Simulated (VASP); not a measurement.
Wanted: the native input for a VASP 6.6.1 run.

```
Task                   : single point
Functional             : PBE
Potentials or basis    : VASP PAW PBE potentials, release 64 (Zr_sv, Sc_sv, O)
Cutoff                 : 600 eV
k mesh                 : 4 × 4 × 4
Occupations            : gaussian, width 0.1 eV
Spin                   : no spin polarisation
Dipole correction      : no
Further INCAR settings : ALGO = Normal; EDIFF = 1e-06; NBANDS = 42
```

The structure of Zr4ScO lies in POSCAR:

```
Zr4ScO
1.0
    0.0000000000      4.4927917547      4.4927917547
    4.4927917547      0.0000000000      4.4927917547
    4.4927917547      4.4927917547      0.0000000000
Zr Sc O
4 1 1
Direct
    0.6161022432      0.6161022432      0.6161022432
    0.6161022432      0.6161022432      0.1516932703
    0.6161022432      0.1516932703      0.6161022432
    0.1516932703      0.6161022432      0.6161022432
    0.2500000000      0.2500000000      0.2500000000
    0.7500000000      0.7500000000      0.7500000000
```

The cell was generated, and may not be a known phase.

The input as run:

INCAR

```
SYSTEM = Zr4ScO
PREC = Accurate
ENCUT = 600
EDIFF = 1E-6
ISMEAR = 0
SIGMA = 0.1
LREAL = .False.
LASPH = .True.
NELM = 120
ALGO = Normal
ISIF = 2
LWAVE = .False.
LCHARG = .False.
GGA = PE
NBANDS = 42
GGA_COMPAT = .False.
```

KPOINTS

```
Automatic mesh
0
Gamma
  4 4 4
  0 0 0
```

Potentials or basis: VASP PAW PBE potentials, release 64 (Zr_sv, Sc_sv, O).

Run with:

```bash
$ cat potpaw_PBE.64/Zr_sv/POTCAR potpaw_PBE.64/Sc_sv/POTCAR potpaw_PBE.64/O/POTCAR > POTCAR
$ mpirun -np 1 vasp_std > vasp.out
```

Results of the run:

| Property | Result |
| --- | --- |
| Pressure | 0.0 GPa |
| Largest force | 0.021 eV/Å |
| Band gap on the k mesh | zero (an odd number of electrons rules out a gap without spin polarisation) |

It took 3.2 min on 1 thread of Intel(R) Xeon(R) Platinum 8259CL CPU @ 2.50GHz (Skylake/Cascade Lake), on a shared host, peak memory 0.43 GiB.
